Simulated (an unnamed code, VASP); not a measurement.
## Li2S: VASP beside the unnamed code

Contents of INCAR:

```
SYSTEM = Li2S
ALGO     = Normal         ! electronic algorithm
EDIFF    = 1E-6           ! SCF threshold, eV
ENCUT    = 750            ! plane-wave cutoff, eV
GGA      = CA             ! functional
GGA_COMPAT= .False.      
ISIF     = 2              ! what is computed and relaxed
ISMEAR   = 0              ! smearing method
LASPH    = .True.         ! aspherical terms in the spheres
LCHARG   = .False.        ! write CHGCAR
LREAL    = .False.        ! projectors in reciprocal space
LWAVE    = .False.        ! write WAVECAR
NBANDS   = 13             ! bands
NELM     = 120            ! most SCF steps
PREC     = Accurate       ! precision mode
SIGMA    = 0.01           ! smearing width, eV
```

The input KPOINTS:

```
k-points
0
Gamma
  8 8 8
  0 0 0
```

POSCAR

```
Li2S
1.0
    0.0000000000      2.8452943326      2.8452943326
    2.8452943326      0.0000000000      2.8452943326
    2.8452943326      2.8452943326      0.0000000000
S Li
1 2
Direct
    0.0000000000      0.0000000000      0.0000000000
    0.2500000000      0.2500000000      0.2500000000
    0.7500000000      0.7500000000      0.7500000000
```

Input for the unnamed code:

```yaml
crystal:
  lattice:
    - [0.0, 2.8452943326, 2.8452943326]
    - [2.8452943326, 0.0, 2.8452943326]
    - [2.8452943326, 2.8452943326, 0.0]
  atoms:
    - { symbol: S, position: [0.0, 0.0, 0.0] }
    - { symbol: Li, position: [0.25, 0.25, 0.25] }
    - { symbol: Li, position: [0.75, 0.75, 0.75] }
kpoints:
  mp_grid: { grid: [8, 8, 8] }
  band_path:
    path:
      - [0.0, 0.0, 0.0]
      - [0.5, 0.0, 0.5]
      - [0.625, 0.25, 0.625]
      - [0.375, 0.375, 0.75]
      - [0.5, 0.5, 0.5]
      - [0.5, 0.25, 0.75]
      - [0.0, 0.5, 0.5]
    npoints: 1
hamiltonian:
  xc: lda
scf:
  occupations: { method: fixed }
  n_extra_bands: 4
output:
  forces: true
  stress: true
  eigenvalues: true
```

Alike in both runs: task single point; functional LDA; k mesh 8 × 8 × 8; no spin polarisation.

|  | VASP | unnamed code |
| --- | --- | --- |
| version | VASP 6.6.1 | unnamed code |
| potentials or method | VASP PAW LDA potentials, release 64 (S, Li_sv) | plane waves, PAW |
| plane-wave cutoff (eV) | 750 | 420 |
| occupations | gaussian, width 0.01 eV | fixed |
| valence electrons in the cell | 12 | 12 |

|  | VASP | unnamed code | unnamed code less VASP |
| --- | --- | --- | --- |
| gap on the k mesh at the Fermi level (eV) | 3.17 | 3.17 | -0.001 |
| pressure (GPa) | -2.8 | -2.7 | +0.08 |

LDA's correlation is that of Perdew and Zunger in VASP and of Perdew and Wang (1992) in the unnamed code.

How long it took:

|  | VASP | unnamed code |
| --- | --- | --- |
| wall time | not given | 0.31 s |
| run on | 1 core | 4 threads |
| processor | Intel Xeon Platinum 8488C (Sapphire Rapids) | Intel Xeon 6975P-C (Granite Rapids) |
| launch command | `mpirun -np 1 vasp_std > vasp.out` | `dft run input.yaml --threads 4 --pin off --max-ram 7372MiB --backend cpu --events-out ev --progress --plain --runs-dir out` |

Each run was timed once on a host shared with other jobs, which can slow it. A time includes anything else that the run computed. The unnamed code was a development build.
